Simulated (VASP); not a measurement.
# Si3H2N4O in VASP: single point with PBE+D3(BJ)

Aim: the single point of Si3H2N4O with PBE+D3(BJ).

Program: VASP 6.6.1. These are calculated values, not measurements. Logs are shortened: lines on timing, memory, paths and dates and some standing lists are left out, and cuts for length are marked.

## 1. The cell of the first run

The cell holds a slab with vacuum, 40 atoms: a = 5.823 Å, b = 7.619 Å, c = 25.993 Å, α = 90.00°, β = 90.00°, γ = 90.00°.

## 2. Single point, PBE+D3(BJ)

INCAR reads:

```
  PREC = Accurate
  ENCUT = 520
  EDIFF = 1E-7
  ISMEAR = 0
  SIGMA = 0.05
  LREAL = Auto
  LASPH = True
  NELM = 60
  ALGO = Normal
  ISIF = 2
  LWAVE = False
  LCHARG = True
  LDIPOL = True
  IDIPOL = 3
  DIPOL = 0.5 0.5 0.500
  GGA = PE
  IVDW = 12
  LELF = True
  LVHAR = True
  LVACPOTAV = True
  NBANDS = 106
```

KPOINTS reads:

```
Automatic mesh
0
Gamma
  3 2 1
```

POSCAR reads:

```
Si3H2N4O
1.0
    5.8227421241      0.0000000000      0.0000000000
    0.0000000000      7.6186784802      0.0000000000
    0.0000000000      0.0000000000     25.9931040033
Si N O H
12 16 4 8
Direct
    0.1255430096      0.4709471891      0.3968851301
    0.6255430096      0.4709471891      0.3968851301
    0.3755430096      0.7901434081      0.4410678153
    0.8755430096      0.7901434081      0.4410678153
    0.3755430096      0.1808037809      0.4558170771
    0.8755430096      0.1808037809      0.4558170771
    0.1219013443      0.8184965077      0.5444440681
    0.6219013443      0.8184965077      0.5444440681
    0.1247960616      0.2122553344      0.5590633913
    0.6247960616      0.2122553344      0.5590633913
    0.3731887587      0.5318587274      0.6035325932
    0.8731887587      0.5318587274      0.6035325932
    0.3755461035      0.0000000000      0.4153879731
    0.8755461035      0.0000000000      0.4153879731
    0.3755416225      0.3649136308      0.4162487779
    0.8755416225      0.3649136308      0.4162487779
    0.1255416225      0.6799134204      0.4238345719
    0.6255416225      0.6799134204      0.4238345719
    0.1255416225      0.1850002104      0.4924139683
    0.6255416225      0.1850002104      0.4924139683
    0.3713880871      0.8101598450      0.5077262657
    0.8713880871      0.8101598450      0.5077262657
    0.3747426698      0.3224612881      0.5772480082
    0.8747426698      0.3224612881      0.5772480082
    0.1227621783      0.6375004601      0.5855949280
    0.6227621783      0.6375004601      0.5855949280
    0.1253098328      0.0021404225      0.5827754018
    0.6253098328      0.0021404225      0.5827754018
    0.1117706668      0.4828839100      0.3331048791
    0.6117706668      0.4828839100      0.3331048791
    0.3859680598      0.5183118907      0.6674876208
    0.8859680598      0.5183118907      0.6674876208
    0.2620730205      0.4943994093      0.3167005247
    0.7620730205      0.4943994093      0.3167005247
    0.4797754716      0.0151000881      0.3842544761
    0.9797754716      0.0151000881      0.3842544761
    0.0954680259      0.9834381849      0.6208512713
    0.5954680259      0.9834381849      0.6208512713
    0.2351003980      0.5068785161      0.6836292484
    0.7351003980      0.5068785161      0.6836292484
```

Potentials or basis: VASP PAW PBE potentials, release 64 (Si, N, O, H).

Launch:

```
cat potpaw_PBE.64/Si/POTCAR potpaw_PBE.64/N/POTCAR potpaw_PBE.64/O/POTCAR potpaw_PBE.64/H/POTCAR > POTCAR
mpirun -np 1 vasp_std > vasp.out
```

OUTCAR:

```text
PREC = Accurate
   ENCUT = 520
   EDIFF = 1E-7
   ISMEAR = 0
   LREAL = Auto
   LASPH = True
   NELM = 60
   ISIF = 2
   GGA = PE
   IVDW = 12
 IVDW          = 12

 ion  position               nearest neighbor table
   1  0.126  0.471  0.397-  29 1.66  15 1.74  16 1.74  17 1.74   2 2.91   2 2.91   6 3.06   5 3.06
                             4 3.06   3 3.06
   2  0.626  0.471  0.397-  30 1.66  16 1.74  15 1.74  18 1.74   1 2.91   1 2.91   6 3.06   5 3.06
                             4 3.06   3 3.06
   3  0.376  0.790  0.441-  13 1.73  18 1.74  17 1.74  21 1.74   4 2.91   4 2.91   5 3.00   8 3.05
                             1 3.06   2 3.06   7 3.07
   4  0.876  0.790  0.441-  14 1.73  17 1.74  18 1.74  22 1.74   3 2.91   3 2.91   6 3.00   7 3.05
                             1 3.06   2 3.06   8 3.07
   5  0.376  0.181  0.456-  13 1.73  20 1.74  19 1.74  15 1.74   6 2.91   6 2.91   3 3.00   2 3.06
                             1 3.06  10 3.06   9 3.06
   6  0.876  0.181  0.456-  14 1.73  19 1.74  20 1.74  16 1.74   5 2.91   5 2.91   4 3.00   2 3.06
                             1 3.06   9 3.06  10 3.06
   7  0.122  0.818  0.544-  27 1.72  21 1.74  22 1.74  25 1.75   8 2.91   8 2.91   9 3.02  12 3.04
                            11 3.04   4 3.05   3 3.07
   8  0.622  0.818  0.544-  28 1.72  22 1.74  21 1.74  26 1.75   7 2.91   7 2.91  10 3.02  11 3.04
                            12 3.04   3 3.05   4 3.07
   9  0.125  0.212  0.559-  27 1.72  19 1.74  23 1.75  24 1.75  10 2.91  10 2.91   7 3.02  11 3.06
[... 43 lines left out ...]
 A1 = (   5.8227421241,   0.0000000000,   0.0000000000)
 A2 = (   0.0000000000,   7.6186784802,   0.0000000000)
 A3 = (   0.0000000000,   0.0000000000,  25.9931040033)

Analysis of symmetry for initial positions (statically):
=====================================================================
 Subroutine PRICEL returns following result:

  LATTYP: Found a simple orthorhombic cell.
 ALAT       =     2.9113710621
 B/A-ratio  =     2.6168696184
 C/A-ratio  =     8.9281316085

  Lattice vectors:

 A1 = (   2.9113710621,   0.0000000000,   0.0000000000)
 A2 = (   0.0000000000,   7.6186784802,   0.0000000000)
 A3 = (   0.0000000000,   0.0000000000,  25.9931040033)

   2 primitive cells build up your supercell.

 Routine SETGRP: Setting up the symmetry group for a
 simple orthorhombic supercell.

 Subroutine GETGRP returns: Found  1 space group operations
 (whereof  1 operations were pure point group operations)
 out of a pool of  8 trial point group operations.

The static configuration has the point symmetry C_1 .

Analysis of symmetry for dynamics (positions and initial velocities):
=====================================================================
 Subroutine PRICEL returns following result:

  LATTYP: Found a simple orthorhombic cell.
 ALAT       =     2.9113710621
 B/A-ratio  =     2.6168696184
 C/A-ratio  =     8.9281316085

  Lattice vectors:

 A1 = (   2.9113710621,   0.0000000000,   0.0000000000)
 A2 = (   0.0000000000,   7.6186784802,   0.0000000000)
 A3 = (   0.0000000000,   0.0000000000,  25.9931040033)

   2 primitive cells build up your supercell.

 Routine SETGRP: Setting up the symmetry group for a
 simple orthorhombic supercell.

 Subroutine GETGRP returns: Found  1 space group operations
 (whereof  1 operations were pure point group operations)
 out of a pool of  8 trial point group operations.

The dynamic configuration has the point symmetry C_1 .

 Subroutine INISYM returns: Found  1 space group operations
 (whereof  1 operations are pure point group operations),
 and found     2 'primitive' translations

----------------------------------------------------------------------------------------

                                     Primitive cell

  volume of cell :     576.5478

  direct lattice vectors                    reciprocal lattice vectors
     2.911371062  0.000000000  0.000000000     0.343480779  0.000000000  0.000000000
     0.000000000  7.618678480  0.000000000     0.000000000  0.131256359  0.000000000
     0.000000000  0.000000000 25.993104003     0.000000000  0.000000000  0.038471742

  length of vectors
     2.911371062  7.618678480 25.993104003     0.343480779  0.131256359  0.038471742

  position of ions in fractional coordinates (direct lattice)
     0.251086019  0.470947189  0.396885130
     0.751086019  0.790143408  0.441067815
     0.751086019  0.180803781  0.455817077
     0.243802689  0.818496508  0.544444068
     0.249592123  0.212255334  0.559063391
     0.746377517  0.531858727  0.603532593
[... 12 lines left out ...]
     0.190936052  0.983438185  0.620851271
     0.470200796  0.506878516  0.683629248

  ion indices of the primitive-cell ions
   primitive index   ion index
                 1           1
                 2           3
                 3           5
                 4           7
                 5           9
                 6          11
[... 12 lines left out ...]
                19          37
                20          39

----------------------------------------------------------------------------------------

 KPOINTS: Automatic mesh

Automatic generation of k-mesh.
 Grid dimensions read from file:
 generate k-points for:    3    2    1

 Generating k-lattice:

  Cartesian coordinates                     Fractional coordinates (reciprocal lattice)
     0.057246796  0.000000000  0.000000000     0.333333333  0.000000000  0.000000000
     0.000000000  0.065628180  0.000000000     0.000000000  0.500000000  0.000000000
     0.000000000  0.000000000  0.038471742     0.000000000  0.000000000  1.000000000

  Length of vectors
     0.057246796  0.065628180  0.038471742

  Shift w.r.t. Gamma in fractional coordinates (k-lattice)
     0.000000000  0.000000000  0.000000000

 Subroutine IBZKPT returns following result:
 ===========================================

 Found      4 irreducible k-points:

 Following reciprocal coordinates:
            Coordinates               Weight
  0.000000  0.000000  0.000000      1.000000
  0.333333  0.000000  0.000000      2.000000
  0.000000  0.500000  0.000000      1.000000
  0.333333  0.500000  0.000000      2.000000
   k-points           NKPTS =      4   k-points in BZ     NKDIM =      4   number of bands    NBANDS=    106
   number of dos      NEDOS =    301   number of ions     NIONS =     40
   total plane-waves  NPLWV = 564480
   dimension x,y,z NGX =    48 NGY =   60 NGZ =  196
   dimension x,y,z NGXF=    96 NGYF=  120 NGZF=  392
   ions per type =              12  16   4   8
   NGX,Y,Z   is equivalent  to a cutoff of  13.70, 13.09, 12.54 a.u.
   NGXF,Y,Z  is equivalent  to a cutoff of  27.41, 26.19, 25.07 a.u.
 SYSTEM =  unknown system
   PREC   = accura    normal or accurate (medium, high low for compatibility)
   ISTART =      0    job   : 0-new  1-cont  2-samecut
   ICHARG =      2    charge: 1-file 2-atom 10-const
   ISPIN  =      1    spin polarized calculation?
   LNONCOLLINEAR =      F non collinear calculations
   LSORBIT =      F    spin-orbit coupling
   LASPH  =      T    aspherical Exc in radial PAW
   ENCUT  =  520.0 eV  38.22 Ry    6.18 a.u.  10.83 14.17 48.33*2*pi/ulx,y,z
   NELM   =     60;   NELMIN=  2; NELMDL= -5     # of ELM steps
   EDIFF  = 0.1E-06   stopping-criterion for ELM
   LREAL  =      T    real-space projection
   EDIFFG = 0.1E-05   stopping-criterion for IOM
   NSW    =      0    number of steps for IOM
   IBRION =     -1    ionic relax: 0-MD 1-quasi-New 2-CG
   NFREE  =      0    steps in history (QN), initial steepest desc. (CG)
   ISIF   =      2    stress and relaxation
   ISYM   =      2    0-nonsym 1-usesym 2-fastsym
   POTIM  = 0.5000    time-step for ionic-motion
   TEBEG  =    0.0;   TEEND  =   0.0 temperature during run
   PSTRESS=    0.0 pullay stress
   NELECT =     160.0000    total number of electrons
   NUPDOWN=      -1.0000    fix difference up-down
   EMIN   =  10.00;   EMAX   =-10.00  energy-range for DOS
   EFERMI =   0.00;   METHOD = LEGACY
   ISMEAR =     0;   SIGMA  =   0.05  broadening in eV -4-tet -1-fermi 0-gaus
   EFERMI_NEDOS =   21; number of points for ismear=-14 and -15
   IALGO  =     38    algorithm
   IMIX   =      4    mixing-type and parameters
     AMIX     =   0.40;   BMIX     =  1.00
     AMIX_MAG =   1.60;   BMIX_MAG =  1.00
  volume/ion in A,a.u.               =      28.83       194.54
  Fermi-wavevector in a.u.,A,eV,Ry     =   0.847539  1.601617  9.773370  0.718322
  Thomas-Fermi vector in A             =   1.963061
   LORBIT       =      0    0 simple, 1 ext, 2 COOP (PROOUT), +10 PAW based schemes
   GGA     = PE    functional components
   LHFCALC =     F    Hartree Fock is set to
   AEXX    =    0.0000 exact exchange contribution
   IVDW    =    12    specifies the selected vdW correction
   LEPSILON=     F    determine dielectric tensor
   LRPA    =     F    only Hartree local field effects (RPA)
 non-spin polarized calculation
 Gauss-broadening in eV      SIGMA  =   0.05
  energy-cutoff  :      520.00
  volume of cell :     1153.10
 maximum number of plane-waves:     31076
 NGX is ok and might be reduce to    48

 number of electron     159.9999998 magnetization

 dipolmoment           0.000000      0.000000     -0.030792 electrons x Angstroem

 Free energy of the ion-electron system (eV)
  ---------------------------------------------------
  ext. energy  EPLUGINS =         0.00000000
  ---------------------------------------------------
  free energy    TOTEN  =      -288.26347429 eV

  energy without entropy =     -288.26347429  energy(sigma->0) =     -288.26347429

 E-fermi :  -1.3787     XC(G=0):  -3.8522

 val. band max:       -1.6686109417   @ k =   0.0000   0.5000   0.0000
 cond. band min:       1.9975712995   @ k =   0.0000   0.0000   0.0000
 fundamental gap:      3.6661822411
 Fermi energy:        -1.3787411775

 k-point     1 :       0.0000    0.0000    0.0000
  band No.  band energies     occupation
      1     -22.0023      2.00000
      2     -21.9659      2.00000
      3     -21.4812      2.00000
      4     -21.4340      2.00000
      5     -19.5848      2.00000
      6     -18.8912      2.00000
[... 369 lines left out ...]
     91       4.2786      0.00000
     92       4.3395      0.00000
 [bands above 92 left out]

------------------------ aborting loop because EDIFF is reached ----------------------------------------

 vacuum level on the upper side and lower side of the slab       (xc-potential included)        -0.159        -0.060

 Edisp (eV)   -5.76482

 E8    (eV) :    -2.0373

  FORCE on cell =-STRESS in cart. coord.  units (eV):
  Direction    XX          YY          ZZ          XY          YZ          ZX
  --------------------------------------------------------------------------------------
  -------------------------------------------------------------------------------------
  Total      -0.82434     0.41786    -0.78894     2.45329     0.38212     0.23031
  in kB      -1.14538     0.58060    -1.09620     3.40875     0.53094     0.32001
  external pressure =       -0.55 kB  Pullay stress =        0.00 kB

 VOLUME and BASIS-vectors are now :
 -----------------------------------------------------------------------------
  energy-cutoff  :      520.00
  volume of cell :     1153.10
      direct lattice vectors                 reciprocal lattice vectors
     5.822742124  0.000000000  0.000000000     0.171740389  0.000000000  0.000000000
     0.000000000  7.618678480  0.000000000     0.000000000  0.131256359  0.000000000
     0.000000000  0.000000000 25.993104003     0.000000000  0.000000000  0.038471742

 POSITION                                       TOTAL-FORCE (eV/Angst)
 -----------------------------------------------------------------------------------
      0.73100      3.58800     10.31628        -0.061180     -0.230533      0.550006
      3.64238      3.58800     10.31628        -0.061180     -0.230533      0.550006
      2.18669      6.01985     11.46472        -0.023482     -0.063946      0.008747
      5.09806      6.01985     11.46472        -0.023482     -0.063946      0.008747
      2.18669      1.37749     11.84810        -0.059899     -0.000052     -0.232978
      5.09806      1.37749     11.84810        -0.059899     -0.000052     -0.232978
[... 32 lines left out ...]
      1.36893      3.86174     17.76965        -0.082168     -0.009610      0.071428
      4.28030      3.86174     17.76965        -0.082168     -0.009610      0.071428
 -----------------------------------------------------------------------------------
    total drift:                                0.004729      0.000666     -0.005081

  FREE ENERGIE OF THE ION-ELECTRON SYSTEM (eV)
  ---------------------------------------------------
  free  energy   TOTEN  =      -294.0282922827 eV

  energy  without entropy=     -294.0282922827  energy(sigma->0) =     -294.02829228

 vacuum level on the upper side and lower side of the slab         3.289         3.415
```

It took 52 min on 1 thread of AMD EPYC 7R43 (Zen 3), shared host; peak memory 1.3 GiB.

What came out:

* Free energy: -294.0283 eV
* Largest force: 0.599 eV/Å
* Band gap on the k mesh: 3.67 eV
* Dispersion energy per atom: -0.144 eV
* Ionisation potential of the upper face: 4.96 eV

Forces in eV/Å, atoms in the order of the input:
```
Si  -0.061 -0.231  0.550
Si  -0.061 -0.231  0.550
Si  -0.023 -0.064  0.009
Si  -0.023 -0.064  0.009
Si  -0.060  0.000 -0.233
Si  -0.060  0.000 -0.233
Si   0.003  0.016  0.022
Si   0.003  0.016  0.022
Si   0.007 -0.032  0.021
Si   0.007 -0.032  0.021
Si   0.018  0.002 -0.055
Si   0.018  0.002 -0.055
N   -0.072 -0.094  0.338
N   -0.072 -0.094  0.338
N    0.088  0.392 -0.350
N    0.088  0.392 -0.350
N   -0.069 -0.110 -0.358
N   -0.069 -0.110 -0.358
N    0.190  0.111  0.143
N    0.190  0.111  0.143
N    0.001 -0.013 -0.024
N    0.001 -0.013 -0.024
N   -0.011  0.019 -0.013
N   -0.011  0.019 -0.013
N   -0.002 -0.008 -0.004
N   -0.002 -0.008 -0.004
N   -0.003  0.011 -0.028
N   -0.003  0.011 -0.028
O   -0.064  0.002  0.020
O   -0.064  0.002  0.020
O    0.064  0.002 -0.024
O    0.064  0.002 -0.024
H    0.078  0.006 -0.073
H    0.078  0.006 -0.073
H    0.006  0.004 -0.014
H    0.006  0.004 -0.014
H   -0.007 -0.004  0.002
H   -0.007 -0.004  0.002
H   -0.082 -0.010  0.071
H   -0.082 -0.010  0.071
```
